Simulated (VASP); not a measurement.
# NbTe8Mo3 (P-3m1) in VASP: further runs, part 2 of 2

VASP 6.6.1.

### Step 3. Single point, PBE

This run uses another cell than the first one, of 28.89 Å³/atom.

File INCAR:

```
PREC = Accurate
ENCUT = 520
EDIFF = 1E-6
ISMEAR = 0
SIGMA = 0.1
LREAL = False
LASPH = True
NELM = 60
ALGO = Normal
ISIF = 2
LWAVE = False
LCHARG = True
GGA = PE
LELF = True
LVHAR = True
NBANDS = 64
```

File KPOINTS:

```
Automatic mesh
0
Gamma
  6 6 1
```

File POSCAR:

```
NbTe8Mo3
1.0
    3.7346338900      0.0000000000      0.0000000000
   -1.8673169400      3.2342878200      0.0000000000
    0.0000000000      0.0000000000     28.7019658700
Nb Te Mo
1 8 3
Direct
    0.0000000000      0.0000000000      0.0000000000
    0.6666666700      0.3333333300      0.1864080600
    0.6666666700      0.3333333300      0.4364080600
    0.6666666700      0.3333333300      0.6864080600
    0.6666666700      0.3333333300      0.9364080600
    0.3333333300      0.6666666700      0.0635919400
    0.3333333300      0.6666666700      0.3135919400
    0.3333333300      0.6666666700      0.5635919400
    0.3333333300      0.6666666700      0.8135919400
    0.0000000000      0.0000000000      0.2500000000
    0.0000000000      0.0000000000      0.5000000000
    0.0000000000      0.0000000000      0.7500000000
```

Potentials or basis: VASP PAW PBE potentials, release 64 (Nb_sv, Te, Mo_sv).

The run is started by

```
$ cat potpaw_PBE.64/Nb_sv/POTCAR potpaw_PBE.64/Te/POTCAR potpaw_PBE.64/Mo_sv/POTCAR > POTCAR
$ mpirun -np 1 vasp_std > vasp.out
```

OUTCAR:

```text
PREC = Accurate
   ENCUT = 520
   EDIFF = 1E-6
   ISMEAR = 0
   LREAL = False
   LASPH = True
   NELM = 60
   ISIF = 2
   GGA = PE

 ion  position               nearest neighbor table
   1  0.000  0.000  0.000-   5 2.82   6 2.82   6 2.82   5 2.82   5 2.82   6 2.82
   2  0.667  0.333  0.186-  10 2.82  10 2.82  10 2.82
   3  0.667  0.333  0.436-  11 2.82  11 2.82  11 2.82
   4  0.667  0.333  0.686-  12 2.82  12 2.82  12 2.82
   5  0.667  0.333  0.936-   1 2.82   1 2.82   1 2.82
   6  0.333  0.667  0.064-   1 2.82   1 2.82   1 2.82
   7  0.333  0.667  0.314-  10 2.82  10 2.82  10 2.82
   8  0.333  0.667  0.564-  11 2.82  11 2.82  11 2.82
   9  0.333  0.667  0.814-  12 2.82  12 2.82  12 2.82
  10  0.000  0.000  0.250-   2 2.82   7 2.82   7 2.82   2 2.82   2 2.82   7 2.82
  11  0.000  0.000  0.500-   3 2.82   8 2.82   8 2.82   3 2.82   3 2.82   8 2.82
  12  0.000  0.000  0.750-   4 2.82   9 2.82   9 2.82   4 2.82   4 2.82   9 2.82

  LATTYP: Found a hexagonal cell.
 ALAT       =     3.7346338900
 C/A-ratio  =     7.6853492780

  Lattice vectors:

 A1 = (   3.7346338900,   0.0000000000,   0.0000000000)
 A2 = (  -1.8673169400,   3.2342878200,   0.0000000000)
 A3 = (   0.0000000000,   0.0000000000,  28.7019658700)

Analysis of symmetry for initial positions (statically):
=====================================================================
 Subroutine PRICEL returns:
 Original cell was already a primitive cell.

 Routine SETGRP: Setting up the symmetry group for a
 hexagonal supercell.

 Subroutine GETGRP returns: Found 12 space group operations
 (whereof 12 operations were pure point group operations)
 out of a pool of 24 trial point group operations.

The static configuration has the point symmetry D_3d.

Analysis of symmetry for dynamics (positions and initial velocities):
=====================================================================
 Subroutine PRICEL returns:
 Original cell was already a primitive cell.

 Routine SETGRP: Setting up the symmetry group for a
[... 140 lines left out ...]
 Gauss-broadening in eV      SIGMA  =   0.10
  energy-cutoff  :      520.00
  volume of cell :      346.69
 maximum number of plane-waves:      9368
 NGX is ok and might be reduce to    28

 number of electron     102.9999989 magnetization

 Free energy of the ion-electron system (eV)
  ---------------------------------------------------
  ext. energy  EPLUGINS =         0.00000000
  ---------------------------------------------------
  free energy    TOTEN  =       -69.68328628 eV

  energy without entropy =      -69.64538232  energy(sigma->0) =      -69.66433430

 E-fermi :   6.9206     XC(G=0):  -9.7396

 val. band max:        6.8685258198   @ k =   0.0000   0.0000   0.0000
 cond. band min:       6.9316493659   @ k =   0.3333   0.3333   0.0000
 fundamental gap:      0.0631235460
 Fermi energy:         6.9206234915

 k-point     1 :       0.0000    0.0000    0.0000
  band No.  band energies     occupation
      1     -54.6107      2.00000
      2     -54.6107      2.00000
      3     -54.6023      2.00000
      4     -48.5903      2.00000
      5     -28.6891      2.00000
      6     -28.6891      2.00000
[... 451 lines left out ...]
     62       8.5695      0.00000
     63       8.9487      0.00000
 [bands above 63 left out]

------------------------ aborting loop because EDIFF is reached ----------------------------------------

  FORCE on cell =-STRESS in cart. coord.  units (eV):
  Direction    XX          YY          ZZ          XY          YZ          ZX
  --------------------------------------------------------------------------------------
  -------------------------------------------------------------------------------------
  Total      -12.1984183    -12.1984183     -7.4923756     -0.0000000      0.0000000     -0.0000000
  in kB      -56.3735990    -56.3735990    -34.6251592     -0.0000001      0.0000000     -0.0000000
  external PRESSURE =     -49.1241191 kB  Pullay stress =       0.0000000 kB

 VOLUME and BASIS-vectors are now :
 -----------------------------------------------------------------------------
  energy-cutoff  :      520.00
  volume of cell :      346.69
      direct lattice vectors                 reciprocal lattice vectors
     3.734633890  0.000000000  0.000000000     0.267763864  0.154593539  0.000000000
    -1.867316940  3.234287820  0.000000000     0.000000000  0.309187078  0.000000000
     0.000000000  0.000000000 28.701965870     0.000000000  0.000000000  0.034840819

 POSITION                                       TOTAL-FORCE (eV/Angst)
 -----------------------------------------------------------------------------------
      0.00000      0.00000      0.00000         0.000000      0.000000      0.000000
      1.86732      1.07810      5.35028        -0.000000      0.000000      0.657552
      1.86732      1.07810     12.52577         0.000000     -0.000000      0.687598
      1.86732      1.07810     19.70126        -0.000000     -0.000000      0.693135
      1.86732      1.07810     26.87675         0.000000      0.000000      0.065101
     -0.00000      2.15619      1.82521        -0.000000     -0.000000     -0.065101
     -0.00000      2.15619      9.00071        -0.000000      0.000000     -0.693135
     -0.00000      2.15619     16.17620        -0.000000      0.000000     -0.687598
     -0.00000      2.15619     23.35169         0.000000     -0.000000     -0.657552
      0.00000      0.00000      7.17549         0.000000     -0.000000      0.013155
      0.00000      0.00000     14.35098         0.000000      0.000000      0.000000
      0.00000      0.00000     21.52647         0.000000      0.000000     -0.013155
 -----------------------------------------------------------------------------------
    total drift:                                0.000000      0.000000      0.000000

  FREE ENERGIE OF THE ION-ELECTRON SYSTEM (eV)
  ---------------------------------------------------
  free  energy   TOTEN  =       -69.6832862823 eV

  energy  without entropy=      -69.6453823216  energy(sigma->0) =      -69.66433430
```

OSZICAR:

```text
N       E                     dE             d eps       ncg     rms          rms(c)
DAV:   1     0.828118604398E+03    0.82812E+03   -0.50437E+04  1032   0.142E+03
DAV:   2    -0.861587950737E+01   -0.83673E+03   -0.81195E+03  1184   0.365E+02
DAV:   3    -0.688487486070E+02   -0.60233E+02   -0.58519E+02  1224   0.934E+01
[... 18 lines left out ...]
DAV:  22    -0.696833009165E+02   -0.14247E-04   -0.48382E-05  1008   0.221E-02    0.362E-02
DAV:  23    -0.696833117509E+02   -0.10834E-04   -0.26675E-05  1024   0.162E-02    0.291E-02
DAV:  24    -0.696833005926E+02    0.11158E-04   -0.66741E-05  1032   0.261E-02    0.572E-02
DAV:  25    -0.696832864108E+02    0.14182E-04   -0.35597E-05  1136   0.193E-02    0.365E-02
DAV:  26    -0.696832862823E+02    0.12845E-06   -0.68942E-06   872   0.659E-03
   1 F= -.69683286E+02 E0= -.69664334E+02  d E =-.379040E-01
```

Run time: 4.6 min. Hardware: 1 thread of AMD EPYC 7R13 (Zen 3), shared host; peak memory 0.47 GiB.

What came out:

| Quantity | Value |
| --- | --- |
| Free energy | -69.6833 eV |
| Pressure | -4.9 GPa |
| Largest force | 0.693 eV/Å |
| Band gap on the k mesh | zero (an odd number of electrons rules out a gap without spin polarisation) |

Forces in eV/Å, atoms in the order of the input:
```
Nb   0.000  0.000  0.000
Te   0.000  0.000  0.658
Te   0.000  0.000  0.688
Te   0.000  0.000  0.693
Te   0.000  0.000  0.065
Te   0.000  0.000 -0.065
Te   0.000  0.000 -0.693
Te   0.000  0.000 -0.688
Te   0.000  0.000 -0.658
Mo   0.000  0.000  0.013
Mo   0.000  0.000  0.000
Mo   0.000  0.000 -0.013
```

Stress tensor (GPa, compression positive):
```
-5.64  0.00  0.00
 0.00 -5.64  0.00
 0.00  0.00 -3.46
```

Caveat: the cell stands under tension; spin-orbit coupling is left out, which moves the levels of the heavy elements; this functional lacks dispersion, which binds layers or chains, so the pressure and a relaxed spacing across them are unreliable; an odd number of electrons without spin polarisation forces a metal; a magnetic or distorted state may lie lower.

### Step 4. Relaxation of cell and atoms, PBE

This run uses another cell than the first one, of 28.89 Å³/atom.

File INCAR:

```
ALGO = Normal ; EDIFF = 1E-7
EDIFFG = -0.04 ; ENCUT = 600
GGA = PE ; IBRION = 2
ISIF = 3 ; ISMEAR = 0
LASPH = T ; LCHARG = F
LREAL = F ; LWAVE = F
NELM = 80 ; NSW = 90
PREC = Accurate ; SIGMA = 0.1
```

File KPOINTS:

```
k-points
0
Gamma
  6 6 1
```

POSCAR is that of step 3.

The run is started by

```
$ cat potpaw_PBE.64/Nb_sv/POTCAR potpaw_PBE.64/Te/POTCAR potpaw_PBE.64/Mo_sv/POTCAR > POTCAR
$ mpirun -np 1 vasp_std > vasp.out
```

Run time: 71 min. Hardware: 1 thread of AMD EPYC 7R13 (Zen 3), shared host; peak memory 0.62 GiB.

The run converged. Its results:

| Property | Result |
| --- | --- |
| Free energy | -70.3077 eV |
| Relaxed volume | 27.86 Å³/atom |
| Relaxed cell | a = 3.552 Å, b = 3.552 Å, c = 30.595 Å, α = 90.00°, β = 90.00°, γ = 120.00° |
| Space group after relaxing (to 0.1 Å) | P-3m1 (No. 164) |
| Energy gained by relaxing | 52.1 meV/atom |
| Ionic steps | 18 |
| Pressure after relaxing | 0.0 GPa |
| Largest force after relaxing | 0.024 eV/Å |
| Band gap on the k mesh | zero (an odd number of electrons rules out a gap without spin polarisation) |

Forces in eV/Å, atoms in the order of the input:
```
Nb   0.000  0.000  0.000
Te   0.000  0.000 -0.012
Te   0.000  0.000 -0.024
Te   0.000  0.000  0.014
Te   0.000  0.000  0.014
Te   0.000  0.000 -0.014
Te   0.000  0.000 -0.014
Te   0.000  0.000  0.024
Te   0.000  0.000  0.012
Mo   0.000  0.000  0.021
Mo   0.000  0.000  0.000
Mo   0.000  0.000 -0.021
```

Stress tensor (GPa, compression positive):
```
-0.06  0.00  0.00
 0.00 -0.06  0.00
 0.00  0.00  0.13
```

Step by step:
```tsv
step	energy change (eV)	largest force (eV/Å)	pressure (GPa)	volume (Å³)
1	0.0000	0.6932	-4.93	346.69
2	0.0648	1.5806	7.35	303.93
3	-0.4107	0.6720	0.14	324.94
4	-0.5350	0.2759	0.10	322.02
5	-0.5741	0.2160	0.09	318.55
6	-0.5762	0.1179	0.09	319.24
7	-0.5762	0.1349	0.09	319.12
8	-0.5808	0.1204	0.09	319.71
9	-0.5922	0.1168	0.11	321.46
10	-0.6034	0.2186	0.21	324.93
11	-0.6074	0.1656	0.14	325.85
12	-0.6156	0.1324	-0.05	328.61
13	-0.6152	0.3090	-0.37	334.16
14	-0.6182	0.1543	-0.21	331.23
15	-0.6216	0.1528	0.08	331.93
16	-0.6218	0.1553	0.17	332.14
17	-0.6246	0.0466	0.06	333.51
18	-0.6251	0.0239	0.00	334.35
```

Final structure:
```
Nb Te Mo
1.0
     3.55232    0.00000    0.00000
    -1.77616    3.07640    0.00000
     0.00000    0.00000   30.59472
Nb Te Mo
1 8 3
Direct
  0.00000 0.00000 0.00000
  0.66667 0.33333 0.18963
  0.66667 0.33333 0.43984
  0.66667 0.33333 0.68991
  0.66667 0.33333 0.93780
  0.33333 0.66667 0.06220
  0.33333 0.66667 0.31009
  0.33333 0.66667 0.56016
  0.33333 0.66667 0.81037
  0.00000 0.00000 0.24985
  0.00000 0.00000 0.50000
  0.00000 0.00000 0.75015
```

Levels at points of the mesh, in eV from the Fermi level:
```csv
k point,band 50,band 51,band 52,band 53,band 54,band 55
"(0.00, 0.00, 0.00)",-0.38,0.18,0.18,1.09,1.09,1.13
"(0.50, 0.00, 0.00)",-0.84,-0.81,-0.44,0.45,0.46,0.46
```

Caveat: spin-orbit coupling is left out, which moves the levels of the heavy elements; this functional lacks dispersion, which binds layers or chains, so the pressure and a relaxed spacing across them are unreliable; an odd number of electrons without spin polarisation forces a metal; a magnetic or distorted state may lie lower.

### Step 5. Summary

| task | cell | cutoff (eV) | gap on the mesh (eV) | pressure (GPa) | largest force (eV/Å) |
| --- | --- | --- | --- | --- | --- |
| single point | a = 3.558, b = 3.558, c = 30.455 Å, angles 90.0, 90.0, 120.0°, 12 atoms, atomic positions A | 520 | none | 0.0 | 0.04 |
| single point | a = 3.735, b = 3.735, c = 28.702 Å, angles 90.0, 90.0, 120.0°, 12 atoms, atomic positions B | 520 | none | -4.9 | 0.69 |
| relaxation of cell and atoms | relaxed from a = 3.735, b = 3.735, c = 28.702 Å, angles 90.0, 90.0, 120.0°, 12 atoms, atomic positions B | 600 | none | 0.0 | 0.02 |

Alike in all rows: level PBE; potentials or basis VASP PAW PBE potentials, release 64 (Nb_sv, Te, Mo_sv); no spin polarisation; k mesh 6 × 6 × 1; smearing gaussian 0.1 eV.

Caveats: spin-orbit coupling is left out, which moves the levels of the heavy elements; this functional lacks dispersion, which binds layers or chains, so the pressure and a relaxed spacing across them are unreliable; an odd number of electrons without spin polarisation forces a metal; a magnetic or distorted state may lie lower; the cell stands under tension (at least some runs).

Total energies depend on the potentials used, so only differences within one code and one set of settings carry meaning.

The gap in the log of VASP goes by the Fermi energy; the results here count the filled bands.